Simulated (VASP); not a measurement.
Runs of VASP 6.6.1 on MgMo (L11 type). The structure is that of space group R-3m (No. 166), or close to it. The cells are those of the table. 

| task | cell | k mesh | cutoff (eV) | gap on the mesh (eV) | pressure (GPa) |
| --- | --- | --- | --- | --- | --- |
| electric field gradients | a = 5.241 Å, angles 31.8°, 2 atoms | 13 × 13 × 13 | 520 | none | (b) |
| relaxation of cell and atoms | relaxed from a = 5.072 Å, angles 33.6°, 2 atoms | 13 × 13 × 13 | 600 | none | 0.0 |
| electric field gradients | a = 5.140 Å, angles 31.8°, 2 atoms | 13 × 13 × 13 | 520 | none | 0.2 |
| single point | a = 5.140 Å, angles 31.8°, 2 atoms | 6 × 6 × 6 | 520 | none | 0.7 |
| single point | a = 5.140 Å, angles 31.8°, 2 atoms | 4 × 4 × 4 | 520 | none | 1.6 |
| single point | a = 5.140 Å, angles 31.8°, 2 atoms | 10 × 10 × 10 | 520 | none | (a) |

Alike in all rows: level PBEsol; potentials or basis VASP PAW PBE potentials, release 64 (Mg, Mo_sv); no spin polarisation; smearing fermi-dirac 0.03 eV.

Task: Fill in the values left out.

Result: (a) 0.1; (b) -6.6.

Caveats: some runs use coarse meshes; the PAW data sets were made with another functional, which shifts forces and pressure a little; the cell stands under tension (at least some runs).

A k mesh can miss the band edges, and the runs leave out spin-orbit coupling on Mo.

A gap of «none» marks levels without a gap at the run's occupations.

Cost: 6 timed runs behind this (inputs of 2 atoms) needed 9.7 s to 13 min of wall time each (median 3.1 min), on one MPI rank of various Intel Xeon processors. For example: PBEsol single point (3 runs), 9.7 s to 2.1 min each; PBEsol cell relaxation, 13 min. Launch command: `mpirun -np 1 vasp_std > vasp.out`. Each time covers all that its run computed. The hosts were shared with other jobs, which can slow a run.
